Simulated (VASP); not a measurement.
# Ti (P6/mmm) in VASP: further runs, part 2 of 2

VASP 6.6.1.

**3. Single point, r2SCAN (14.97 Å³/atom)**

This run uses another cell than the first one, of 14.97 Å³/atom.

File POSCAR:

```
Ti
1.0
    4.3666059553      0.0000000000      0.0000000000
   -2.1833029777      3.7815916856      0.0000000000
    0.0000000000      0.0000000000      2.7203964996
Ti
3
Direct
    0.0000000000      0.0000000000      0.0000000000
    0.3333333333      0.6666666667      0.5000000000
    0.6666666667      0.3333333333      0.5000000000
```

File INCAR.step1:

```
SYSTEM = Ti
ALGO = Normal ; EDIFF = 1E-4
ENCUT = 520 ; GGA = PE
ISMEAR = 0 ; LASPH = .TRUE.
LCHARG = .FALSE. ; LREAL = .FALSE.
LWAVE = .TRUE. ; NBANDS = 25
NELM = 80 ; PREC = Accurate
SIGMA = 0.1
```

File INCAR.step2:

```
SYSTEM = Ti
ALGO = Normal ; EDIFF = 1E-6
ENCUT = 520 ; ISIF = 2
ISMEAR = 0 ; ISTART = 1
LASPH = .TRUE. ; LCHARG = .TRUE.
LELF = .TRUE. ; LMIXTAU = .TRUE.
LREAL = .FALSE. ; LVHAR = .TRUE.
LWAVE = .FALSE. ; METAGGA = R2SCAN
NBANDS = 25 ; NELM = 80
PREC = Accurate ; SIGMA = 0.1
```

File KPOINTS:

```
k-points
0
G
  12 12 14
  0 0 0
```

Potentials or basis: VASP PAW PBE potentials, release 64 (Ti_sv).

Started as:

```sh
$ cat potpaw_PBE.64/Ti_sv/POTCAR > POTCAR
$ cp INCAR.step1 INCAR
$ mpirun -np 1 vasp_std > vasp.out
$ cp INCAR.step2 INCAR
$ mpirun -np 1 vasp_std > vasp.out
```

OUTCAR:

```text
SYSTEM = Ti
   EDIFF = 1E-6
   ENCUT = 520
   ISIF = 2
   ISMEAR = 0
   ISTART = 1
   LASPH = .TRUE.
   LREAL = .FALSE.
   METAGGA = R2SCAN
   NELM = 80
   PREC = Accurate

 ion  position               nearest neighbor table
   1  0.000  0.000  0.000-   2 2.86   3 2.86   2 2.86   3 2.86   3 2.86   3 2.86   2 2.86   2 2.86
                             3 2.86   3 2.86   2 2.86   2 2.86
   2  0.333  0.667  0.500-   3 2.52   3 2.52   3 2.52   1 2.86   1 2.86   1 2.86   1 2.86   1 2.86
                             1 2.86
   3  0.667  0.333  0.500-   2 2.52   2 2.52   2 2.52   1 2.86   1 2.86   1 2.86   1 2.86   1 2.86
                             1 2.86

  LATTYP: Found a hexagonal cell.
 ALAT       =     4.3666059553
 C/A-ratio  =     0.6230002266

  Lattice vectors:

 A1 = (   4.3666059553,   0.0000000000,   0.0000000000)
 A2 = (  -2.1833029777,   3.7815916856,   0.0000000000)
 A3 = (   0.0000000000,   0.0000000000,   2.7203964996)

Analysis of symmetry for initial positions (statically):
=====================================================================
 Subroutine PRICEL returns:
 Original cell was already a primitive cell.
[... 169 lines left out ...]

  energy without entropy =      -38.54124832  energy(sigma->0) =      -38.54716117

 E-fermi :   9.9803     XC(G=0): -13.1871

 val. band max:        9.9573885514   @ k =   0.5000  -0.0000   0.2143
 cond. band min:       9.9850586267   @ k =   0.3333   0.1667   0.0000
 fundamental gap:      0.0276700752
 Fermi energy:         9.9802791186

 k-point     1 :       0.0000    0.0000    0.0000
  band No.  band energies     occupation
      1     -49.0418      2.00000
      2     -48.7770      2.00000
      3     -48.5339      2.00000
      4     -24.3933      2.00000
      5     -24.3933      2.00000
      6     -24.3617      2.00000
[... 661 lines left out ...]
     24      12.5512      0.00000
     25      13.1769      0.00000

 [... further k-points ...]

------------------------ aborting loop because EDIFF is reached ----------------------------------------

  FORCE on cell =-STRESS in cart. coord.  units (eV):
  Direction    XX          YY          ZZ          XY          YZ          ZX
  --------------------------------------------------------------------------------------
  -------------------------------------------------------------------------------------
  Total        5.4484181      5.4484181      5.4108428     -0.0000000      0.0000000      0.0000000
  in kB      194.3256664    194.3256664    192.9854874     -0.0000000      0.0000000      0.0000000
  external PRESSURE =     193.8789401 kB  Pullay stress =       0.0000000 kB

 VOLUME and BASIS-vectors are now :
 -----------------------------------------------------------------------------
  energy-cutoff  :      520.00
  volume of cell :       44.92
      direct lattice vectors                 reciprocal lattice vectors
     4.366605955  0.000000000  0.000000000     0.229010818  0.132219457  0.000000000
    -2.183302978  3.781591686  0.000000000     0.000000000  0.264438914  0.000000000
     0.000000000  0.000000000  2.720396500     0.000000000  0.000000000  0.367593474

 POSITION                                       TOTAL-FORCE (eV/Angst)
 -----------------------------------------------------------------------------------
      0.00000      0.00000      0.00000        -0.000000      0.000000      0.000000
     -0.00000      2.52106      1.36020         0.000000     -0.000000      0.000000
      2.18330      1.26053      1.36020         0.000000      0.000000      0.000000
 -----------------------------------------------------------------------------------
    total drift:                               -0.000000      0.000000      0.000000

  FREE ENERGIE OF THE ION-ELECTRON SYSTEM (eV)
  ---------------------------------------------------
  free  energy   TOTEN  =       -38.5530740126 eV

  energy  without entropy=      -38.5412483225  energy(sigma->0) =      -38.54716117
```

OUTCAR.step1:

```text
SYSTEM = Ti
   EDIFF = 1E-4
   ENCUT = 520
   GGA = PE
   ISMEAR = 0
   LASPH = .TRUE.
   LREAL = .FALSE.
   NELM = 80
[... 898 lines left out ...]
      0.00000      0.00000      0.00000        -0.000000      0.000000      0.000000
     -0.00000      2.52106      1.36020         0.000000     -0.000000      0.000000
      2.18330      1.26053      1.36020        -0.000000      0.000000     -0.000000
 -----------------------------------------------------------------------------------
    total drift:                               -0.000000      0.000000      0.000000

  FREE ENERGIE OF THE ION-ELECTRON SYSTEM (eV)
  ---------------------------------------------------
  free  energy   TOTEN  =       -23.1865833313 eV

  energy  without entropy=      -23.1726615742  energy(sigma->0) =      -23.17962245
```

Wall time 13 min (1 thread of AMD EPYC 7R43 (Zen 3), shared host); peak memory 0.22 GiB.

Results:

| Property | Result |
| --- | --- |
| Free energy | -38.5531 eV |
| Pressure | 19.4 GPa |
| Band gap on the k mesh | zero (bands 18 and 19 overlap by 0.41 eV) |

Levels at points of the mesh, in eV from the Fermi level:
```csv
k point,band 16,band 17,band 18,band 19,band 20,band 21
"(0.00, 0.00, 0.00)",-0.83,-0.79,-0.79,0.09,0.94,1.60
"(0.50, 0.00, 0.00)",-0.60,-0.49,-0.45,0.02,0.73,1.17
"(0.00, 0.00, 0.50)",-2.15,-2.15,-1.96,1.25,1.25,1.61
"(0.50, 0.00, 0.50)",-1.59,-0.91,-0.89,0.40,0.99,1.32
```

Caveat: the cell stands under pressure; the PAW data sets were made with another functional, which shifts forces and pressure a little.

**4. Single point, r2SCAN (15.48 Å³/atom)**

This run uses another cell than the first one, of 15.48 Å³/atom.

File POSCAR:

```
Ti
1.0
    4.4185872117      0.0000000000      0.0000000000
   -2.2092936058      3.8266087742      0.0000000000
    0.0000000000      0.0000000000      2.7473378562
Ti
3
Direct
    0.0000000000      0.0000000000      0.0000000000
    0.3333333333      0.6666666667      0.5000000000
    0.6666666667      0.3333333333      0.5000000000
```

File INCAR.step1:

```
ALGO     = Normal         # electronic algorithm
EDIFF    = 1E-4           # SCF threshold, eV
ENCUT    = 520            # plane-wave cutoff, eV
GGA      = PE             # functional
ISMEAR   = 0              # smearing method
LASPH    = T              # aspherical terms in the spheres
LCHARG   = F              # write CHGCAR
LREAL    = F              # projectors in reciprocal space
LWAVE    = T              # write WAVECAR
NBANDS   = 25             # bands
NELM     = 100            # most SCF steps
PREC     = Accurate       # precision mode
SIGMA    = 0.1            # smearing width, eV
```

File INCAR.step2:

```
ALGO     = Normal         # electronic algorithm
EDIFF    = 1E-6           # SCF threshold, eV
ENCUT    = 520            # plane-wave cutoff, eV
ISIF     = 2              # what is computed and relaxed
ISMEAR   = 0              # smearing method
ISTART   = 1            
LASPH    = T              # aspherical terms in the spheres
LCHARG   = T              # write CHGCAR
LELF     = T              # ELF
LMIXTAU  = T            
LREAL    = F              # projectors in reciprocal space
LVHAR    = T            
LWAVE    = F              # write WAVECAR
METAGGA  = R2SCAN         # meta-GGA
NBANDS   = 25             # bands
NELM     = 100            # most SCF steps
PREC     = Accurate       # precision mode
SIGMA    = 0.1            # smearing width, eV
```

File KPOINTS:

```
k-points
0
Gamma
  12 12 14
```

Started as:

```sh
$ cat potpaw_PBE.64/Ti_sv/POTCAR > POTCAR
$ cp INCAR.step1 INCAR
$ mpirun -np 1 vasp_std > vasp.out
$ cp INCAR.step2 INCAR
$ mpirun -np 1 vasp_std > vasp.out
```

It took 22 min on 1 thread of AMD EPYC 7R43 (Zen 3), shared host; peak memory 0.22 GiB.

The run converged. Its results:

```yaml
Free_energy: -38.7118 eV
Pressure: 13.7 GPa
Band_gap_on_the_k_mesh: zero (bands 18 and 19 overlap by 0.37 eV)
```

Stress tensor (GPa, compression positive):
```
13.71  0.00  0.00
 0.00 13.71  0.00
 0.00  0.00 13.55
```

Levels at points of the mesh, in eV from the Fermi level:
```csv
k point,band 15,band 16,band 17,band 18,band 19,band 20,band 21,band 22
"(0.00, 0.00, 0.00)",-0.82,-0.82,-0.79,-0.79,0.07,0.91,1.56,1.56
"(0.50, 0.00, 0.00)",-3.04,-0.55,-0.45,-0.42,0.04,0.71,1.17,1.30
"(0.00, 0.00, 0.50)",-2.40,-2.05,-2.05,-1.98,1.22,1.22,1.55,1.55
"(0.50, 0.00, 0.50)",-2.10,-1.51,-0.88,-0.87,0.42,0.97,1.20,1.31
```

Caveat: the cell stands under pressure; the PAW data sets were made with another functional, which shifts forces and pressure a little.

**5. Single point, r2SCAN (15.99 Å³/atom)**

This run uses another cell than the first one, of 15.99 Å³/atom.

File POSCAR:

```
Ti
1.0
    4.4695148562      0.0000000000      0.0000000000
   -2.2347574281      3.8707134080      0.0000000000
    0.0000000000      0.0000000000      2.7736050793
Ti
3
Direct
    0.0000000000      0.0000000000      0.0000000000
    0.3333333333      0.6666666667      0.5000000000
    0.6666666667      0.3333333333      0.5000000000
```

File INCAR.step1:

```
SYSTEM = Ti
PREC = Accurate
ENCUT = 520
ISMEAR = 0
SIGMA = 0.1
LREAL = .False.
LASPH = .True.
NELM = 100
NBANDS = 25
GGA = PE
ALGO = Normal
EDIFF = 1E-4
LWAVE = .True.
LCHARG = .False.
```

File INCAR.step2:

```
SYSTEM = Ti
PREC = Accurate
ENCUT = 520
EDIFF = 1E-6
ISMEAR = 0
SIGMA = 0.1
LREAL = .False.
LASPH = .True.
NELM = 100
ALGO = Normal
ISIF = 2
LWAVE = .False.
LCHARG = .False.
METAGGA = R2SCAN
LMIXTAU = .True.
NBANDS = 25
ISTART = 1
```

File KPOINTS:

```
regular mesh
0
Gamma
  12 12 14
  0 0 0
```

Started as:

```sh
$ cat potpaw_PBE.64/Ti_sv/POTCAR > POTCAR
$ cp INCAR.step1 INCAR
$ mpirun -np 1 vasp_std > vasp.out
$ cp INCAR.step2 INCAR
$ mpirun -np 1 vasp_std > vasp.out
```

Run time: 22 min. Hardware: 1 thread of AMD EPYC 7R43 (Zen 3), shared host; peak memory 0.24 GiB.

The run converged. Its results:

```yaml
Free_energy: -38.8193 eV
Pressure: 8.6 GPa
Band_gap_on_the_k_mesh: zero (bands 18 and 19 overlap by 0.33 eV)
```

Stress tensor (GPa, compression positive):
```
8.70 0.00 0.00
0.00 8.70 0.00
0.00 0.00 8.55
```

Levels at points of the mesh, in eV from the Fermi level:
```
           k point  band 14  band 15  band 16  band 17  band 18  band 19  band 20  band 21  band 22  band 23
(0.00, 0.00, 0.00)    -2.23    -0.82    -0.82    -0.78    -0.78     0.05     0.88     1.52     1.52     2.05
(0.50, 0.00, 0.00)    -3.87    -2.95    -0.50    -0.41    -0.39     0.06     0.68     1.17     1.17     2.17
(0.00, 0.00, 0.50)    -2.44    -2.41    -1.98    -1.96    -1.96     1.19     1.19     1.49     1.49     3.43
(0.50, 0.00, 0.50)    -2.36    -2.00    -1.42    -0.87    -0.82     0.43     0.95     1.09     1.25     2.56
```

Caveat: the cell stands under pressure; the PAW data sets were made with another functional, which shifts forces and pressure a little.

**6. Relaxation of shape and atoms at fixed volume, r2SCAN (18.72 Å³/atom)**

This run uses another cell than the first one, of 18.72 Å³/atom.

File POSCAR:

```
Ti
1.0
    4.7187714849      0.0000000000      0.0000000000
   -2.3593857425      4.0865759806      0.0000000000
    0.0000000000      0.0000000000      2.9118723540
Ti
3
Direct
    0.0000000000      0.0000000000      0.0000000000
    0.3333333333      0.6666666667      0.5000000000
    0.6666666667      0.3333333333      0.5000000000
```

File INCAR.step1:

```
SYSTEM = Ti
PREC = Accurate
ENCUT = 600
ISMEAR = 0
SIGMA = 0.1
LREAL = .FALSE.
LASPH = .TRUE.
NELM = 80
GGA = PE
ALGO = Normal
EDIFF = 1E-4
LWAVE = .TRUE.
LCHARG = .FALSE.
KPAR = 4
```

File INCAR.step2:

```
SYSTEM = Ti
PREC = Accurate
ENCUT = 600
EDIFF = 1E-7
ISMEAR = 0
SIGMA = 0.1
LREAL = .FALSE.
LASPH = .TRUE.
NELM = 80
ALGO = Normal
ISIF = 4
LWAVE = .FALSE.
LCHARG = .FALSE.
METAGGA = R2SCAN
LMIXTAU = .TRUE.
IBRION = 2
NSW = 50
EDIFFG = -0.01
ISTART = 1
KPAR = 4
```

File KPOINTS:

```
regular mesh
0
G
  12 12 14
  0 0 0
```

Potentials or basis: VASP PAW PBE potentials, release 64 (Ti_sv).

Started as:

```sh
$ cat potpaw_PBE.64/Ti_sv/POTCAR > POTCAR
$ cp INCAR.step1 INCAR
$ mpirun -np 4 vasp_std > vasp.out
$ cp INCAR.step2 INCAR
$ mpirun -np 4 vasp_std > vasp.out
```

Run time: 12 min. Hardware: 4 MPI ranks of Oxide Virtual Turin-like, shared host; peak memory 0.31 GiB.

Results (log left out):

```
Free energy               : -38.7566 eV
Energy gained by relaxing : 0.0 meV/atom
Ionic steps               : 2
Pressure after relaxing   : -9.2 GPa
Band gap on the k mesh    : zero (bands 18 and 19 overlap by 0.21 eV)
```

Final structure:
```yaml
crystal:
  lattice:
    - [4.72175, 0.00000, 0.00000]
    - [-2.36088, 4.08916, 0.00000]
    - [0.00000, 0.00000, 2.90820]
  atoms:
    - { symbol: Ti, position: [0.00000, 0.00000, 0.00000] }
    - { symbol: Ti, position: [0.33333, 0.66667, 0.50000] }
    - { symbol: Ti, position: [0.66667, 0.33333, 0.50000] }
```

Levels at points of the mesh, in eV from the Fermi level:
```tsv
k point	band 15	band 16	band 17	band 18	band 19	band 20	band 21	band 22
(0.00, 0.00, 0.00)	-0.75	-0.75	-0.74	-0.74	-0.02	0.74	1.31	1.31
(0.50, 0.00, 0.00)	-2.52	-0.32	-0.29	-0.27	0.12	0.57	0.66	1.11
(0.00, 0.00, 0.50)	-1.88	-1.88	-1.56	-1.56	1.06	1.06	1.24	1.24
(0.50, 0.00, 0.50)	-1.57	-1.09	-0.81	-0.66	0.47	0.68	0.85	1.02
```

Caveat: the PAW data sets were made with another functional, which shifts forces and pressure a little.

**7. Overview**

| task | cell | k mesh | cutoff (eV) | gap on the mesh (eV) | pressure (GPa) |
| --- | --- | --- | --- | --- | --- |
| single point | a = 4.600, b = 4.600, c = 2.820 Å, angles 90.0, 90.0, 120.0°, 3 atoms | 6 × 6 × 6 | 520 | none | -1.0 |
| single point | a = 4.367, b = 4.367, c = 2.720 Å, angles 90.0, 90.0, 120.0°, 3 atoms | 12 × 12 × 14 | 520 | none | 19.4 |
| single point | a = 4.419, b = 4.419, c = 2.747 Å, angles 90.0, 90.0, 120.0°, 3 atoms | 12 × 12 × 14 | 520 | none | 13.7 |
| single point | a = 4.470, b = 4.470, c = 2.774 Å, angles 90.0, 90.0, 120.0°, 3 atoms | 12 × 12 × 14 | 520 | none | 8.6 |
| relaxation of shape and atoms at fixed volume | relaxed from a = 4.719, b = 4.719, c = 2.912 Å, angles 90.0, 90.0, 120.0°, 3 atoms | 12 × 12 × 14 | 600 | none | -9.2 |

Alike in all rows: level r2SCAN; potentials or basis VASP PAW PBE potentials, release 64 (Ti_sv); no spin polarisation; smearing gaussian 0.1 eV.

Caveats: some runs use coarse meshes; the PAW data sets were made with another functional, which shifts forces and pressure a little; the cell stands under pressure (at least some runs).

Total energies depend on the potentials used, so only differences within one code and one set of settings carry meaning.

The gap in the log of VASP goes by the Fermi energy; the results here count the filled bands.